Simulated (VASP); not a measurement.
Set up this calculation in VASP 6.6.1, as the native input.

```
Task                   : single point
Functional             : PBE
Potentials or basis    : VASP PAW PBE potentials, release 64 (Dy, Zr_sv, Se)
Cutoff                 : 690 eV
k mesh                 : 4 × 4 × 4
Occupations            : gaussian, width 0.1 eV
Spin                   : no spin polarisation
Dipole correction      : no
Second try             : not_converged
Further INCAR settings : ALGO = All; EDIFF = 1e-06; NBANDS = 33
```

The structure of DyZr2Se lies in POSCAR:

```
DyZr2Se
1.0
    4.0456203800      0.0000000000      0.0000000000
    0.0000000000      4.0456203800      0.0000000000
    0.0000000000      0.0000000000      5.7249842400
Dy Zr Se
1 2 1
Direct
    0.5000000000      0.5000000000      0.5000000000
    0.0000000000      0.0000000000      0.5000000000
    0.5000000000      0.5000000000      0.0000000000
    0.0000000000      0.0000000000      0.0000000000
```

The cell was generated, and may not be a known phase.

The input as run:

INCAR

```
PREC = Accurate
ENCUT = 690
EDIFF = 1E-6
ISMEAR = 0
SIGMA = 0.1
LREAL = F
LASPH = T
NELM = 300
ALGO = All
ISIF = 2
LWAVE = F
LCHARG = T
GGA = PE
LVHAR = T
NBANDS = 33
GGA_COMPAT = F
LMAXMIX = 6
ISEARCH = 1
KPAR = 4
```

KPOINTS

```
regular mesh
0
Gamma
  4 4 4
```

Potentials or basis: VASP PAW PBE potentials, release 64 (Dy, Zr_sv, Se).

The run is started by

```console
$ cat potpaw_PBE.64/Dy/POTCAR potpaw_PBE.64/Zr_sv/POTCAR potpaw_PBE.64/Se/POTCAR > POTCAR
$ mpirun -np 4 vasp_std > vasp.out
```

Results of the run:

The pressure is -0.9 GPa and the band gap on the k mesh is zero (bands 25 and 26 overlap by 0.14 eV).

Caveat: the k points lie up to 0.39 Å⁻¹ apart; spin-orbit coupling is left out, which moves the levels of the heavy elements; the run has no spin polarisation; semilocal functionals describe open f shells poorly, which spoils levels, moments and volumes.

Run time: 5.1 min on 4 MPI ranks on Intel(R) Xeon(R) 6975P-C (Granite Rapids) (shared host), peak memory 0.37 GiB a rank.
